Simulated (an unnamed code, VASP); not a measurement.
# GaN: VASP beside the unnamed code

```
CELL_PARAMETERS angstrom
0.00000 2.24895 2.24895
2.24895 0.00000 2.24895
2.24895 2.24895 0.00000
ATOMIC_POSITIONS crystal
Ga 0.00000 0.00000 0.00000
N 0.25000 0.25000 0.25000
```

Alike in both runs: functional r2SCAN; k mesh 16 × 16 × 16; occupations fermi-dirac, width 0.05 eV; no spin polarisation.

The unnamed code relaxed the structure, and its values are those at the end. VASP's run is a single point on that final structure, the one shown.

|  | VASP | unnamed code |
| --- | --- | --- |
| version | VASP 6.6.1 | unnamed code |
| potentials or method | VASP PAW PBE potentials, release 64 (Ga_d, N_h) | PAW with the unnamed code's default frozen-core files, scalar-relativistic |
| plane-wave cutoff (eV) | 1460 | 500 |
| valence electrons in the cell | 18 | 18 |

|  | VASP | unnamed code | unnamed code less VASP |
| --- | --- | --- | --- |
| gap on the k mesh at the Fermi level (eV) | 2.16 | 2.17 | +0.009 |
| pressure (GPa) | 1.1 | 0.0 | -1.12 |

VASP's potentials were made for PBE, not for r2SCAN.

How long it took:

- unnamed code: 51 s of wall time on 1 thread of an Intel Xeon Platinum 8259CL (Skylake/Cascade Lake), started by `dft run input.yaml --threads 1 --pin off --max-ram 3072MiB --backend cpu --events-out ev --progress --plain --runs-dir out`.

Each run was timed once on a host shared with other jobs, which can slow it. The unnamed code's time covers its whole relaxation, of 4 steps. The unnamed code was a development build.
